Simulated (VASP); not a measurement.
# Al5As (C2) in VASP: notebook, part 2 of 2

VASP 6.6.1. Earlier steps stand in the parts before.

### 3 Relaxation of cell and atoms, PBE

Contents of INCAR:

```
SYSTEM = Al5As
ALGO = Normal
EDIFF = 1E-7
EDIFFG = -0.01
ENCUT = 500
GGA = PE
GGA_COMPAT = .FALSE.
IBRION = 2
ISIF = 3
ISMEAR = 0
LASPH = .TRUE.
LCHARG = .FALSE.
LREAL = .FALSE.
LWAVE = .FALSE.
NELM = 120
NELMIN = 4
NSW = 100
PREC = Accurate
SIGMA = 0.1
```

Contents of KPOINTS:

```
k-points
0
G
  8 8 6
  0 0 0
```

Contents of POSCAR:

```
Al5As
1.0
    4.2760460478     -2.4902903147      0.0000000000
    4.2760460478      2.4902903147      0.0000000000
   -2.5941505300      0.0000000000      4.8035665798
Al As
5 1
Direct
    0.0009585138      0.3326140829      0.5034477950
    0.3327298021      0.6672701979      0.5000000000
    0.6673859171      0.9990414862      0.4965522050
    0.8294441773      0.8296938270      0.9920481165
    0.1703061730      0.1705558227      0.0079518835
    0.4991790067      0.5008209933      0.0000000000
```

Potentials or basis: VASP PAW PBE potentials, release 64 (Al, As).

The run is started by

```console
> cat potpaw_PBE.64/Al/POTCAR potpaw_PBE.64/As/POTCAR > POTCAR
> mpirun -np 1 vasp_std > vasp.out
```

OUTCAR:

```text
SYSTEM = Al5As
   EDIFF = 1E-7
   EDIFFG = -0.01
   ENCUT = 500
   GGA = PE
   IBRION = 2
   ISIF = 3
   ISMEAR = 0
   LASPH = .TRUE.
   LREAL = .FALSE.
   NELM = 120
   NELMIN = 4
   NSW = 100
   PREC = Accurate

 ion  position               nearest neighbor table
   1  0.001  0.333  0.503-   3 2.84   5 2.84   2 2.86   2 2.86   5 2.86   2 2.87   3 2.88   3 2.88
                             4 2.88   6 2.94   6 2.97   4 3.02
   2  0.333  0.667  0.500-   6 2.85   6 2.85   1 2.86   3 2.86   1 2.86   3 2.86   3 2.87   1 2.87
                             4 2.94   5 2.94   5 2.95   4 2.95
   3  0.667  0.999  0.497-   1 2.84   4 2.84   2 2.86   2 2.86   4 2.86   2 2.87   1 2.88   1 2.88
                             5 2.88   6 2.94   6 2.97   5 3.02
   4  0.829  0.830  0.992-   6 2.84   3 2.84   5 2.86   5 2.86   3 2.86   6 2.87   5 2.87   6 2.88
                             1 2.88   2 2.94   2 2.95   1 3.02
   5  0.170  0.171  0.008-   6 2.84   1 2.84   4 2.86   4 2.86   1 2.86   6 2.87   4 2.87   6 2.88
                             3 2.88   2 2.94   2 2.95   3 3.02
   6  0.499  0.501  0.000-   4 2.84   5 2.84   2 2.85   2 2.85   5 2.87   4 2.87   4 2.88   5 2.88
                             3 2.94   1 2.94   1 2.97   3 2.97

  LATTYP: Found a base centered monoclinic cell.
 ALAT       =     8.5520920956
 B/A-ratio  =     0.5823815475
 C/A-ratio  =     0.6383574818
 COS(beta)  =    -0.4751807638

  Lattice vectors:

 A1 = (   4.2760460478,  -2.4902903147,   0.0000000000)
 A2 = (   4.2760460478,   2.4902903147,   0.0000000000)
 A3 = (  -2.5941505300,   0.0000000000,   4.8035665798)

Analysis of symmetry for initial positions (statically):
=====================================================================
 Subroutine PRICEL returns:
 Original cell was already a primitive cell.

 Routine SETGRP: Setting up the symmetry group for a
 base centered monoclinic supercell.

 Subroutine GETGRP returns: Found  2 space group operations
 (whereof  2 operations were pure point group operations)
 out of a pool of  4 trial point group operations.

The static configuration has the point symmetry C_2 .

[... 172 lines left out ...]

  FORCE on cell =-STRESS in cart. coord.  units (eV):
  Direction    XX          YY          ZZ          XY          YZ          ZX
  --------------------------------------------------------------------------------------
  -------------------------------------------------------------------------------------
  Total        0.0802410      0.6749814      0.0902553      0.0000000      0.0000000     -0.0585772
  in kB        1.2566682     10.5710030      1.4135040      0.0000000      0.0000000     -0.9173879
  external PRESSURE =       4.4137251 kB  Pullay stress =       0.0000000 kB
[... 101 lines left out ...]
  FREE ENERGIE OF THE ION-ELECTRON SYSTEM (eV)
  ---------------------------------------------------
  free  energy   TOTEN  =       -22.8997662695 eV

  energy  without entropy=      -22.8872389583  energy(sigma->0) =      -22.89350261

[... ionic steps 4 to 25 ...]

--------------------------------------- Ionic step       26  -------------------------------------------

 number of electron      20.0000000 magnetization

------------------------ aborting loop because EDIFF is reached ----------------------------------------
[... 75 lines left out ...]
--------------------------------------- Ionic step       28  -------------------------------------------

 number of electron      20.0000000 magnetization

 Free energy of the ion-electron system (eV)
  ---------------------------------------------------
  ext. energy  EPLUGINS =         0.00000000
  ---------------------------------------------------
  free energy    TOTEN  =       -22.91494079 eV

  energy without entropy =      -22.90288169  energy(sigma->0) =      -22.90891124

 E-fermi :   7.6414     XC(G=0): -10.2364

 val. band max:        7.6311546993   @ k =   0.1250  -0.0000   0.1667
 cond. band min:       7.6448660343   @ k =  -0.2500   0.2500   0.0000
 fundamental gap:      0.0137113350
 Fermi energy:         7.6413570969

 k-point     1 :       0.0000    0.0000    0.0000
  band No.  band energies     occupation
      1      -5.2002      2.00000
      2       0.2067      2.00000
      3       2.3021      2.00000
      4       3.3540      2.00000
      5       3.6509      2.00000
      6       3.8184      2.00000
      7       4.7927      2.00000
      8       4.8490      2.00000
      9       5.5857      2.00000
     10       5.9516      2.00000
     11       6.1744      2.00000
     12       7.1401      2.00000
     13       7.3302      1.99999
     14       7.3586      1.99994
[... 377 lines left out ...]
      1      -4.7032      2.00000
      2      -0.8279      2.00000
      3       0.6393      2.00000
      4       2.8005      2.00000
      5       3.0963      2.00000
      6       4.0133      2.00000
      7       5.1205      2.00000
      8       5.4714      2.00000
      9       6.2219      2.00000
     10       6.6177      2.00000
     11       7.1052      2.00000
     12       7.1597      2.00000
     13       8.8120      0.00000
     14       9.9053      0.00000

 [... further k-points ...]
[... 5 lines left out ...]
  --------------------------------------------------------------------------------------
  -------------------------------------------------------------------------------------
  Total       -0.0324592     -0.0338101     -0.0230978      0.0000000      0.0000000     -0.0138412
  in kB       -0.5037950     -0.5247624     -0.3584978      0.0000000      0.0000000     -0.2148282
  external PRESSURE =      -0.4623517 kB  Pullay stress =       0.0000000 kB
[... 21 lines left out ...]
  FREE ENERGIE OF THE ION-ELECTRON SYSTEM (eV)
  ---------------------------------------------------
  free  energy   TOTEN  =       -22.9149407898 eV

  energy  without entropy=      -22.9028816871  energy(sigma->0) =      -22.90891124

 reached required accuracy - stopping structural energy minimisation
```

OSZICAR:

```text
N       E                     dE             d eps       ncg     rms          rms(c)
DAV:   1     0.345803925112E+02    0.34580E+02   -0.73255E+03  3192   0.113E+03
DAV:   2    -0.201725560757E+02   -0.54753E+02   -0.52948E+02  4030   0.141E+02
DAV:   3    -0.230077919819E+02   -0.28352E+01   -0.27508E+01  4286   0.303E+01
DAV:   4    -0.230414845671E+02   -0.33693E-01   -0.33619E-01  3732   0.376E+00
[... 220 lines left out ...]
DAV:   1    -0.229149647678E+02   -0.14996E-03   -0.66328E-03  4134   0.476E-01    0.370E-02
DAV:   2    -0.229149556997E+02    0.90681E-05   -0.31111E-04  3882   0.109E-01    0.214E-02
DAV:   3    -0.229149419902E+02    0.13710E-04   -0.28141E-05  4220   0.299E-02    0.634E-03
DAV:   4    -0.229149408556E+02    0.11346E-05   -0.32205E-06  3822   0.112E-02    0.276E-03
DAV:   5    -0.229149407898E+02    0.65781E-07   -0.30615E-07  3556   0.323E-03
  28 F= -.22914941E+02 E0= -.22908911E+02  d E =-.125973E-03
```

Wall time 37 min (1 thread of Oxide Virtual Turin-like, shared host); peak memory 0.3 GiB.

Results:

```
Free energy                           : -22.9149 eV
Relaxed volume                        : 17.20 Å³/atom
Relaxed cell                          : a = 4.960 Å, b = 4.960 Å, c = 5.298 Å, α = 112.05°, β = 112.05°, γ = 61.75°
Space group after relaxing (to 0.1 Å) : C2 (No. 5)
Energy gained by relaxing             : 3.6 meV/atom
Ionic steps                           : 28
Pressure after relaxing               : 0.0 GPa
Largest force after relaxing          : 0.008 eV/Å
```

Forces in eV/Å, atoms in the order of the input:
```
Al   0.001 -0.002  0.002
Al   0.000  0.007  0.000
Al  -0.001 -0.002 -0.002
Al   0.004  0.002 -0.007
Al  -0.004  0.002  0.007
As   0.000 -0.008  0.000
```

The path:
```csv
step,energy change (eV),largest force (eV/Å),pressure (GPa),volume (Å³)
1,0.0000,0.1328,0.44,102.30
2,-0.0051,0.0897,-0.07,103.00
3,-0.0066,0.0518,-0.51,103.65
4,-0.0095,0.0360,-0.16,103.14
5,-0.0097,0.0366,-0.04,102.98
6,-0.0103,0.0342,0.03,102.87
7,-0.0113,0.0341,0.25,102.58
8,-0.0114,0.0373,0.34,102.46
9,-0.0117,0.0380,0.31,102.51
10,-0.0125,0.0406,0.21,102.67
11,-0.0135,0.0480,0.01,102.99
12,-0.0132,0.0682,-0.35,103.60
13,-0.0138,0.0550,-0.13,103.23
14,-0.0145,0.0493,-0.11,103.21
15,-0.0161,0.0493,-0.03,103.14
16,-0.0145,0.0878,0.20,103.00
17,-0.0164,0.0502,0.02,103.11
18,-0.0172,0.0388,-0.01,103.14
19,-0.0189,0.0368,-0.10,103.25
20,-0.0180,0.0714,-0.25,103.47
21,-0.0192,0.0434,-0.16,103.32
22,-0.0198,0.0446,0.09,102.96
23,-0.0199,0.0449,0.17,102.85
24,-0.0206,0.0385,0.07,103.00
25,-0.0209,0.0403,-0.04,103.17
26,-0.0214,0.0268,-0.01,103.16
27,-0.0217,0.0108,0.02,103.14
28,-0.0218,0.0083,-0.05,103.23
```

Final structure:
```
Al As
1.0
     4.25514   -2.54499    0.11868
     4.25514    2.54499    0.11868
    -2.44900    0.00000    4.69781
Al As
5 1
Cartesian
  4.4292 -1.6269 2.4620
  3.0306 0.9375 2.4676
  1.6320 -1.6269 2.4731
  4.6186 -0.0704 4.8806
  1.4427 -0.0704 0.0546
  4.2551 -0.0879 0.1187
```

Caveat: the highest band is partly filled, so the run has too few bands.
